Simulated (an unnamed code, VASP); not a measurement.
HfS2 in VASP and in the unnamed code

```
CELL_PARAMETERS angstrom
3.55769 0.00000 0.00000
-1.77885 3.08105 0.00000
0.00000 0.00000 5.76079
ATOMIC_POSITIONS crystal
Hf 0.00000 0.00000 0.00000
S 0.33333 0.66667 0.25418
S 0.66667 0.33333 0.74582
```

Change from the starting cell: hydrostatic strain -2.0%.

Alike in both runs: task single point; functional HSE06; k mesh 6 × 6 × 4; no spin polarisation.

|  | VASP | unnamed code |
| --- | --- | --- |
| version | VASP 6.6.1 | unnamed code |
| potentials or method | VASP PAW PBE potentials, release 64 (Hf_pv, S) | plane waves, PAW |
| plane-wave cutoff (eV) | 400 | 420 |
| occupations | gaussian, width 0.01 eV | fixed |
| valence electrons in the cell | 22 | 38 |

```csv
,VASP,unnamed code,unnamed code less VASP
gap on the k mesh at the Fermi level (eV),1.55,1.56,+0.012
pressure (GPa),3.2,4.6,+1.45
"traceless stress, the component that is largest in VASP (GPa)",-1.50,-1.74,-0.237
rms of the force components (eV/Å),0.094,0.024,-0.0699
```

Atom by atom the forces differ by 0.070 eV/Å (rms over components). VASP's potentials hold 22 valence electrons a cell and the unnamed code's 38, so a difference there can come from the potentials and not from the codes. The unnamed code's warnings: stress exchange threshold loose, stress scf threshold loose.

Spin-orbit coupling is off throughout.

Time and hardware:

- unnamed code: 32 s of wall time on 1 NVIDIA H100 GPU, with 2 threads of an AMD EPYC 7R13 (Zen 3).

Each run was timed once on a host shared with other jobs, which can slow it. A run may also have computed things that aren't shown. The unnamed code was a development build.
